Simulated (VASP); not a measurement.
A run of VASP 6.6.1 is set up as follows.

INCAR

```
ALGO = Normal ; EDIFF = 1E-6
ENCUT = 500 ; GGA = PE
GGA_COMPAT = False ; ISIF = 2
ISMEAR = 0 ; LASPH = True
LCHARG = False ; LREAL = False
LWAVE = False ; NBANDS = 16
NELM = 120 ; PREC = Accurate
SIGMA = 0.1
```

The input KPOINTS:

```
k-points
0
Gamma
  6 6 6
```

Contents of POSCAR:

```
NbAl2
1.0
    4.4796350211      0.0000000000      0.0000000000
   -2.2398175105      3.8794777280      0.0000000000
    0.0000000000      0.0000000000      2.8323182853
Al Nb
2 1
Direct
    0.3333333333      0.6666666667      0.5000000000
    0.6666666667      0.3333333333      0.5000000000
    0.0000000000      0.0000000000      0.0000000000
```

Potentials or basis: VASP PAW PBE potentials, release 64 (Al, Nb_sv).

The run is started by

```sh
$ cat potpaw_PBE.64/Al/POTCAR potpaw_PBE.64/Nb_sv/POTCAR > POTCAR
$ mpirun -np 1 vasp_std > vasp.out
```

(1) Estimate the band gap on the k mesh.

(2) Predict the pressure.

## Answers

(1) zero (an odd number of electrons rules out a gap without spin polarisation).

(2) -0.2 GPa.

Caveat: the k points lie up to 0.37 Å⁻¹ apart, too coarse for converged energies and pressures of a metal.

The PBE single point behind this (3 atoms in its input) needed 10 s of wall time on one MPI rank of Intel Xeon 8481C. The host was shared with other jobs, which can slow a run.
